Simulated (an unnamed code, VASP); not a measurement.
**One calculation of LiBe, two programs**

File INCAR:

```
PREC = Accurate
ENCUT = 600
EDIFF = 1E-6
ISMEAR = 0
SIGMA = 0.1
LREAL = F
LASPH = T
NELM = 60
ALGO = Normal
ISIF = 3
LWAVE = F
LCHARG = F
GGA = PE
IBRION = 2
NSW = 100
EDIFFG = -0.01
```

Contents of KPOINTS:

```
regular mesh
0
Gamma
  20 20 20
```

Contents of POSCAR:

```
LiBe
1.0
    2.8518907393      0.0000000000      0.0000000000
    0.0000000000      2.8518907393      0.0000000000
    0.0000000000      0.0000000000      2.8518907393
Li Be
1 1
Direct
    0.0000000000      0.0000000000      0.0000000000
    0.5000000000      0.5000000000      0.5000000000
```

Input for the unnamed code:

```yaml
crystal:
  lattice:
    - [2.8518907393, 0.0, 0.0]
    - [0.0, 2.8518907393, 0.0]
    - [0.0, 0.0, 2.8518907393]
  atoms:
    - { symbol: Li, position: [0.0, 0.0, 0.0] }
    - { symbol: Be, position: [0.5, 0.5, 0.5] }
basis:
  ecutwfc: 420
kpoints:
  mp_grid: { grid: [20, 20, 20] }
hamiltonian:
  xc: pbe
scf:
  occupations: { method: gaussian, width: 0.1 }
output:
  forces: true
  stress: true
  eigenvalues: true
relax:
  adjacent_minimum: "off"
  f_tol: 0.01
  max_steps: 80
  cell: { stress_tol: 0.05 }
```

Alike in both runs: task relaxation of cell and atoms; functional PBE; k mesh 20 × 20 × 20; occupations gaussian, width 0.1 eV; no spin polarisation.

```csv
,VASP,unnamed code
version,VASP 6.6.1,unnamed code
potentials or method,"VASP PAW PBE potentials, release 64 (Li_sv, Be)","scalar-relativistic, plane waves, PAW"
plane-wave cutoff (eV),600,420
valence electrons in the cell,5,5
```

The unnamed code gave:

- gap on the k mesh at the Fermi level, each at its own relaxed structure (eV): none
- relaxed volume (Å³/atom): 11.17
- relaxed length of the cell vector where the two differ most in proportion (Å): 2.816

Task: Which values does VASP return?

Result: gap on the k mesh at the Fermi level, each at its own relaxed structure (eV): none; relaxed volume (Å³/atom): 11.16; relaxed length of the cell vector where the two differ most in proportion (Å): 2.815.

A gap of «none» marks a metal or a gap that the smearing closes.

Noted on VASP's run: the cutoff is under 1.25 times that of the potentials, so the pressure is a little rough.

Cost of the runs:

- unnamed code: 18 s of wall time on 1 thread of an AMD EPYC 7R43 (Zen 3), started by `dft run input.yaml --threads 1 --pin off --max-ram 2560MiB --backend cpu --events-out ev --progress --plain --runs-dir out`.

Each run was timed once on a shared host, so it is rough. The unnamed code's time covers its whole relaxation, of 4 steps. The unnamed code was a development build. These times show the scale of the cost.
